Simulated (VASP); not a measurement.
# Ir3Rh4 in VASP: single point with PBE

Aim: the single point of Ir3Rh4 with PBE.

All numbers are computed with VASP 6.6.1; they aren't measurements. Logs are shortened: lines on timing, memory, paths and dates and some standing lists are left out, and cuts for length are marked.

## (1) The cell of the first run

The cell holds a slab with vacuum, 7 atoms: a = 2.709 Å, b = 2.709 Å, c = 28.254 Å, α = 90.00°, β = 90.00°, γ = 120.00°.

## (2) Single point, PBE

The input, INCAR:

```
  ALGO = Normal
  DIPOL = 0.5 0.5 0.500
  EDIFF = 1E-6
  ENCUT = 400
  GGA = PE
  GGA_COMPAT = False
  IDIPOL = 3
  ISIF = 2
  ISMEAR = -1
  LASPH = True
  LCHARG = True
  LDIPOL = True
  LELF = True
  LREAL = False
  LVACPOTAV = True
  LVHAR = True
  LWAVE = False
  NBANDS = 52
  NELM = 120
  NELMDL = -8
  PREC = Accurate
  SIGMA = 0.05
```

The input, KPOINTS:

```
k-points
0
Gamma
  11 11 1
```

The input, POSCAR:

```
Ir3Rh4
1.0
    2.7088501708      0.0000000000      0.0000000000
   -1.3544250854      2.3459330630      0.0000000000
    0.0000000000      0.0000000000     28.2539736072
Rh Ir
4 3
Direct
    0.3333333333      0.6666666667      0.2654493879
    0.0000000000      0.0000000000      0.4218164626
    0.6666666666      0.3333333333      0.5781835374
    0.3333333333      0.6666666666      0.7345506121
    0.6666666667      0.3333333333      0.3436329253
    0.3333333333      0.6666666667      0.5000000000
    0.0000000000      0.0000000000      0.6563670747
```

Potentials or basis: VASP PAW PBE potentials, release 64 (Rh_pv, Ir).

Started as:

```bash
cat potpaw_PBE.64/Rh_pv/POTCAR potpaw_PBE.64/Ir/POTCAR > POTCAR
mpirun -np 1 vasp_std > vasp.out
```

OUTCAR:

```text
EDIFF = 1E-6
   ENCUT = 400
   GGA = PE
   ISIF = 2
   ISMEAR = -1
   LASPH = True
   LREAL = False
   NELM = 120
   NELMDL = -8
   PREC = Accurate

 ion  position               nearest neighbor table
   1  0.333  0.667  0.265-   5 2.71   5 2.71   5 2.71
   2  0.000  0.000  0.422-   5 2.71   5 2.71   5 2.71   6 2.71   6 2.71   6 2.71
   3  0.667  0.333  0.578-   7 2.71   7 2.71   7 2.71   6 2.71   6 2.71   6 2.71
   4  0.333  0.667  0.735-   7 2.71   7 2.71   7 2.71
   5  0.667  0.333  0.344-   2 2.71   2 2.71   2 2.71   1 2.71   1 2.71   1 2.71
   6  0.333  0.667  0.500-   2 2.71   3 2.71   3 2.71   2 2.71   3 2.71   2 2.71
   7  0.000  0.000  0.656-   3 2.71   3 2.71   3 2.71   4 2.71   4 2.71   4 2.71

  LATTYP: Found a hexagonal cell.
 ALAT       =     2.7088501708
 C/A-ratio  =    10.4302459810

  Lattice vectors:

 A1 = (   2.7088501708,   0.0000000000,   0.0000000000)
 A2 = (  -1.3544250854,   2.3459330630,   0.0000000000)
 A3 = (   0.0000000000,   0.0000000000,  28.2539736072)

Analysis of symmetry for initial positions (statically):
=====================================================================
 Subroutine PRICEL returns:
 Original cell was already a primitive cell.

 Routine SETGRP: Setting up the symmetry group for a
 hexagonal supercell.

 Subroutine GETGRP returns: Found 12 space group operations
 (whereof  6 operations were pure point group operations)
 out of a pool of 24 trial point group operations.

The static configuration has the point symmetry C_3v.
 The point group associated with its full space group is D_3d.

Analysis of symmetry for dynamics (positions and initial velocities):
=====================================================================
 Subroutine PRICEL returns:
 Original cell was already a primitive cell.

 Routine SETGRP: Setting up the symmetry group for a
 hexagonal supercell.

 Subroutine GETGRP returns: Found 12 space group operations
 (whereof  6 operations were pure point group operations)
 out of a pool of 24 trial point group operations.

The dynamic configuration has the point symmetry C_3v.
 The point group associated with its full space group is D_3d.

 Subroutine INISYM returns: Found 12 space group operations
 (whereof  6 operations are pure point group operations),
 and found     1 'primitive' translations

----------------------------------------------------------------------------------------

                                     Primitive cell

  volume of cell :     179.5478

  direct lattice vectors                    reciprocal lattice vectors
     2.708850171  0.000000000  0.000000000     0.369160322  0.213134811  0.000000000
    -1.354425085  2.345933063  0.000000000     0.000000000  0.426269622  0.000000000
     0.000000000  0.000000000 28.253973607     0.000000000  0.000000000  0.035393252

  length of vectors
     2.708850171  2.708850171 28.253973607     0.426269622  0.426269622  0.035393252

  position of ions in fractional coordinates (direct lattice)
     0.333333333  0.666666667  0.265449388
     0.000000000  0.000000000  0.421816463
     0.666666667  0.333333333  0.578183537
     0.333333333  0.666666667  0.734550612
     0.666666667  0.333333333  0.343632925
     0.333333333  0.666666667  0.500000000
     0.000000000  0.000000000  0.656367075

  ion indices of the primitive-cell ions
   primitive index   ion index
                 1           1
                 2           2
                 3           3
                 4           4
                 5           5
                 6           6
                 7           7

----------------------------------------------------------------------------------------

 KPOINTS: k-points

Automatic generation of k-mesh.
 Grid dimensions read from file:
 generate k-points for:   11   11    1

 Generating k-lattice:

  Cartesian coordinates                     Fractional coordinates (reciprocal lattice)
     0.033560029  0.019375892  0.000000000     0.090909091  0.000000000  0.000000000
     0.000000000  0.038751784  0.000000000     0.000000000  0.090909091  0.000000000
     0.000000000  0.000000000  0.035393252     0.000000000  0.000000000  1.000000000

  Length of vectors
     0.038751784  0.038751784  0.035393252

  Shift w.r.t. Gamma in fractional coordinates (k-lattice)
     0.000000000  0.000000000  0.000000000

 Subroutine IBZKPT returns following result:
 ===========================================

 Found     16 irreducible k-points:

 Following reciprocal coordinates:
            Coordinates               Weight
  0.000000  0.000000  0.000000      1.000000
  0.090909 -0.000000  0.000000      6.000000
  0.181818 -0.000000  0.000000      6.000000
  0.272727 -0.000000  0.000000      6.000000
  0.363636  0.000000  0.000000      6.000000
  0.454545 -0.000000  0.000000      6.000000
[... 8 lines left out ...]
  0.272727  0.272727  0.000000      6.000000
  0.363636  0.272727  0.000000      6.000000
   k-points           NKPTS =     16   k-points in BZ     NKDIM =     16   number of bands    NBANDS=     52
   number of dos      NEDOS =    301   number of ions     NIONS =      7
   total plane-waves  NPLWV =  62208
   dimension x,y,z NGX =    18 NGY =   18 NGZ =  192
   dimension x,y,z NGXF=    36 NGYF=   36 NGZF=  384
   ions per type =               4   3
   NGX,Y,Z   is equivalent  to a cutoff of  11.05, 11.05, 11.30 a.u.
   NGXF,Y,Z  is equivalent  to a cutoff of  22.09, 22.09, 22.59 a.u.
 SYSTEM =  unknown system
   PREC   = accura    normal or accurate (medium, high low for compatibility)
   ISTART =      0    job   : 0-new  1-cont  2-samecut
   ICHARG =      2    charge: 1-file 2-atom 10-const
   ISPIN  =      1    spin polarized calculation?
   LNONCOLLINEAR =      F non collinear calculations
   LSORBIT =      F    spin-orbit coupling
   LASPH  =      T    aspherical Exc in radial PAW
   ENCUT  =  400.0 eV  29.40 Ry    5.42 a.u.   4.42  4.42 46.08*2*pi/ulx,y,z
   NELM   =    120;   NELMIN=  2; NELMDL= -8     # of ELM steps
   EDIFF  = 0.1E-05   stopping-criterion for ELM
   LREAL  =      F    real-space projection
[... 7 lines left out ...]
   TEBEG  =    0.0;   TEEND  =   0.0 temperature during run
   PSTRESS=    0.0 pullay stress
   NELECT =      87.0000    total number of electrons
   NUPDOWN=      -1.0000    fix difference up-down
   EMIN   =  10.00;   EMAX   =-10.00  energy-range for DOS
   EFERMI =   0.00;   METHOD = LEGACY
   ISMEAR =    -1;   SIGMA  =   0.05  broadening in eV -4-tet -1-fermi 0-gaus
   EFERMI_NEDOS =   21; number of points for ismear=-14 and -15
   IALGO  =     38    algorithm
   IMIX   =      4    mixing-type and parameters
     AMIX     =   0.40;   BMIX     =  1.00
     AMIX_MAG =   1.60;   BMIX_MAG =  1.00
  volume/ion in A,a.u.               =      25.65       173.09
  Fermi-wavevector in a.u.,A,eV,Ry     =   1.285843  2.429891 22.495759  1.653392
  Thomas-Fermi vector in A             =   2.417953
   LORBIT       =      0    0 simple, 1 ext, 2 COOP (PROOUT), +10 PAW based schemes
   GGA     = PE    functional components
   LHFCALC =     F    Hartree Fock is set to
   AEXX    =    0.0000 exact exchange contribution
   IVDW    =     0    specifies the selected vdW correction
   LEPSILON=     F    determine dielectric tensor
   LRPA    =     F    only Hartree local field effects (RPA)
 non-spin polarized calculation
  energy-cutoff  :      400.00
  volume of cell :      179.55
 maximum number of plane-waves:      3351
 NGX is ok and might be reduce to    18
   NGX =  9   NGY =  9   NGZ = 93

 dipolmoment           0.000000      0.000000      0.000000 electrons x Angstroem

 number of electron      86.9999995 magnetization

 dipolmoment           0.000000      0.000000     -0.000000 electrons x Angstroem

 Free energy of the ion-electron system (eV)
  ---------------------------------------------------
  ext. energy  EPLUGINS =         0.00000000
  ---------------------------------------------------
  free energy    TOTEN  =       -54.05121092 eV

  energy without entropy =      -53.96243724  energy(sigma->0) =      -54.00682408

 E-fermi :   3.7550     XC(G=0):  -8.3201

 val. band max:        3.7496297764   @ k =   0.2727   0.0909   0.0000
 cond. band min:       3.7843314243   @ k =   0.3636   0.0000   0.0000
 fundamental gap:      0.0347016479
 Fermi energy:         3.7550173691

 k-point     1 :       0.0000    0.0000    0.0000
  band No.  band energies     occupation
      1     -43.2020      2.00000
      2     -43.1970      2.00000
      3     -42.7777      2.00000
      4     -42.7777      2.00000
      5     -42.7774      2.00000
      6     -42.7774      2.00000
[... 44 lines left out ...]
     51       4.1514      0.00072
     52       4.1514      0.00072

 k-point     2 :       0.0909   -0.0000    0.0000
  band No.  band energies     occupation
      1     -43.1959      2.00000
      2     -43.1915      2.00000
      3     -42.8196      2.00000
      4     -42.8195      2.00000
      5     -42.7876      2.00000
      6     -42.7875      2.00000
[... 44 lines left out ...]
     51       4.1742      0.00046
     52       4.4619      0.00000

 k-point     3 :       0.1818   -0.0000    0.0000
  band No.  band energies     occupation
      1     -43.1800      2.00000
      2     -43.1769      2.00000
      3     -42.9316      2.00000
      4     -42.9311      2.00000
      5     -42.8144      2.00000
      6     -42.8142      2.00000
[... 44 lines left out ...]
     51       4.5088      0.00000
     52       4.5155      0.00000
[... 606 lines left out ...]
 k-point    15 :       0.2727    0.2727    0.0000
  band No.  band energies     occupation
      1     -43.2002      2.00000
      2     -43.1990      2.00000
      3     -43.1236      2.00000
      4     -43.1230      2.00000
      5     -43.0405      2.00000
      6     -43.0401      2.00000
[... 44 lines left out ...]
     51       8.9370      0.00000
     52       9.9212      0.00000

 k-point    16 :       0.3636    0.2727    0.0000
  band No.  band energies     occupation
      1     -43.1870      2.00000
      2     -43.1861      2.00000
      3     -43.1199      2.00000
      4     -43.1193      2.00000
      5     -43.0870      2.00000
      6     -43.0865      2.00000
[... 44 lines left out ...]
     51       9.7924      0.00000
     52      10.2600      0.00000

------------------------ aborting loop because EDIFF is reached ----------------------------------------

  FORCE on cell =-STRESS in cart. coord.  units (eV):
  Direction    XX          YY          ZZ          XY          YZ          ZX
  --------------------------------------------------------------------------------------
  -------------------------------------------------------------------------------------
  Total       -0.3581464     -0.3581464      0.1001058      0.0000000      0.0000000      0.0000000
  in kB       -3.1958846     -3.1958846      0.8932840      0.0000000      0.0000000      0.0000000
  external PRESSURE =      -1.8328284 kB  Pullay stress =       0.0000000 kB

 VOLUME and BASIS-vectors are now :
 -----------------------------------------------------------------------------
  energy-cutoff  :      400.00
  volume of cell :      179.55
      direct lattice vectors                 reciprocal lattice vectors
     2.708850171  0.000000000  0.000000000     0.369160322  0.213134811  0.000000000
    -1.354425085  2.345933063  0.000000000     0.000000000  0.426269622  0.000000000
     0.000000000  0.000000000 28.253973607     0.000000000  0.000000000  0.035393252

 POSITION                                       TOTAL-FORCE (eV/Angst)
 -----------------------------------------------------------------------------------
     -0.00000      1.56396      7.50000         0.000000      0.000000      0.155821
      0.00000      0.00000     11.91799         0.000000      0.000000     -0.277407
      1.35443      0.78198     16.33598        -0.000000     -0.000000      0.277407
     -0.00000      1.56396     20.75397        -0.000000      0.000000     -0.155821
      1.35443      0.78198      9.70900        -0.000000      0.000000     -0.162944
     -0.00000      1.56396     14.12699        -0.000000     -0.000000     -0.000000
      0.00000      0.00000     18.54498         0.000000     -0.000000      0.162944
 -----------------------------------------------------------------------------------
    total drift:                                0.000000      0.000000     -0.000000

  FREE ENERGIE OF THE ION-ELECTRON SYSTEM (eV)
  ---------------------------------------------------
  free  energy   TOTEN  =       -54.0512109187 eV

  energy  without entropy=      -53.9624372385  energy(sigma->0) =      -54.00682408

 vacuum level on the upper side and lower side of the slab         8.869         8.869
```

Wall time 5.3 min (1 thread of Intel Xeon Platinum 8259CL at 2.50GHz (Skylake/Cascade Lake), shared host); peak memory 0.28 GiB.

Results:

* Free energy: -54.0512 eV
* Largest force: 0.277 eV/Å
* Band gap on the k mesh: zero (an odd number of electrons rules out a gap without spin polarisation)

Forces in eV/Å, atoms in the order of the input:
```
Rh   0.000  0.000  0.156
Rh   0.000  0.000 -0.277
Rh   0.000  0.000  0.277
Rh   0.000  0.000 -0.156
Ir   0.000  0.000 -0.163
Ir   0.000  0.000  0.000
Ir   0.000  0.000  0.163
```

Caveat: spin-orbit coupling is left out, which moves the levels of the heavy elements.

The gap in the log of VASP goes by the Fermi energy; the results here count the filled bands.